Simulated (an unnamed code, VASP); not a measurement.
Si2W in VASP and in the unnamed code

```
Si W
1.0
    -1.61450    1.61450    3.87441
     1.61450   -1.61450    3.87441
     1.61450    1.61450   -3.87441
Si W
2 1
Cartesian
  0.0000 0.0000 2.5926
  0.0000 0.0000 5.1563
  0.0000 0.0000 0.0000
```

Change from the starting cell: strain +0.000 along x and y, -0.015 along z, atoms carried along.

Alike in both runs: task single point; functional PBE; k mesh 20 × 20 × 20; occupations gaussian, width 0.15 eV; no spin polarisation.

|  | VASP | unnamed code |
| --- | --- | --- |
| version | VASP 6.6.1 | unnamed code |
| potentials or method | VASP PAW PBE potentials, release 64 (Si, W_sv) | scalar-relativistic, plane waves, PAW |
| plane-wave cutoff (eV) | 520 | 420 |
| valence electrons in the cell | 22 | 22 |

|  | VASP | unnamed code | unnamed code less VASP |
| --- | --- | --- | --- |
| gap on the k mesh at the Fermi level (eV) | none | none | - |
| pressure (GPa) | 4.0 | 3.9 | -0.10 |
| traceless stress, the component that is largest in VASP (GPa) | 4.67 | 4.72 | +0.053 |
| rms of the force components (eV/Å) | 0.020 | 0.020 | -0.0009 |

Atom by atom the forces differ by 0.001 eV/Å (rms over components). A gap of «none» marks a metal or a gap that the smearing closes. With one functional, cell and mesh, what is left measures potentials, basis and numerics.

Neither program's run includes spin-orbit coupling.

Cost of the runs:

|  | VASP | unnamed code |
| --- | --- | --- |
| wall time | not given | 21 s |
| run on | 1 core | 2 threads |
| processor | Intel Xeon 6975P-C (Granite Rapids) | Intel Xeon at 2.5 GHz (Skylake/Cascade Lake) |
| launch command | `mpirun -np 1 vasp_std > vasp.out` | `dft run input.yaml --threads 2 --pin off --max-ram 5120MiB --backend cpu --events-out ev --progress --plain --runs-dir out` |

Each time is that of a single run on a shared host, so it is rough. A run may also have computed things that aren't shown. The unnamed code was a development build. These times show the scale of the cost.
